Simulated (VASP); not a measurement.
A run of VASP 6.6.1 is set up as follows.

The input INCAR:

```
SYSTEM = GeAs4
PREC = Accurate
ENCUT = 500
EDIFF = 1E-6
ISMEAR = 0
SIGMA = 0.2
LREAL = .FALSE.
LASPH = .TRUE.
NELM = 120
ALGO = Normal
ISIF = 2
LWAVE = .FALSE.
LCHARG = .TRUE.
GGA = PE
LELF = .TRUE.
LVHAR = .TRUE.
NBANDS = 25
GGA_COMPAT = .FALSE.
```

File KPOINTS:

```
Automatic mesh
0
G
  5 5 2
  0 0 0
```

POSCAR

```
GeAs4
1.0
    4.4166455043     -0.0000000030      0.0000000000
   -2.2083227495      3.8249272078      0.0000000000
    0.0000000000      0.0000000000      7.5595539712
Ge As
1 4
Direct
    0.6666666667      0.3333333333      0.4646859019
    0.3333333333      0.6666666667      0.5524577482
    0.6666666667      0.3333333333      0.1378401589
    0.3333333333      0.6666666667      0.8748600987
    0.0000000000      0.0000000000      0.0049565723
```

Potentials or basis: VASP PAW PBE potentials, release 64 (Ge_d, As).

Command:

```console
$ cat potpaw_PBE.64/Ge_d/POTCAR potpaw_PBE.64/As/POTCAR > POTCAR
$ mpirun -np 1 vasp_std > vasp.out
```

Task: Predict the pressure.

Result: 0.2 GPa.

Task: Predict the band gap on the k mesh.

Result: Zero (bands 17 and 18 overlap by 1.59 eV).

Task: Estimate the largest force.

Result: 0.099 eV/Å.

Forces on the atoms (eV/Å):
```
Ge   0.000  0.000  0.054
As   0.000  0.000 -0.098
As   0.000  0.000 -0.057
As   0.000  0.000  0.099
As   0.000  0.000  0.001
```

Caveat: the k points lie up to 0.42 Å⁻¹ apart, too coarse for converged energies and pressures of a metal.

The PBE single point behind this (5 atoms in its input) needed 25 s of wall time on one MPI rank of Intel Xeon 8481C. The host was shared, so the time is rough.
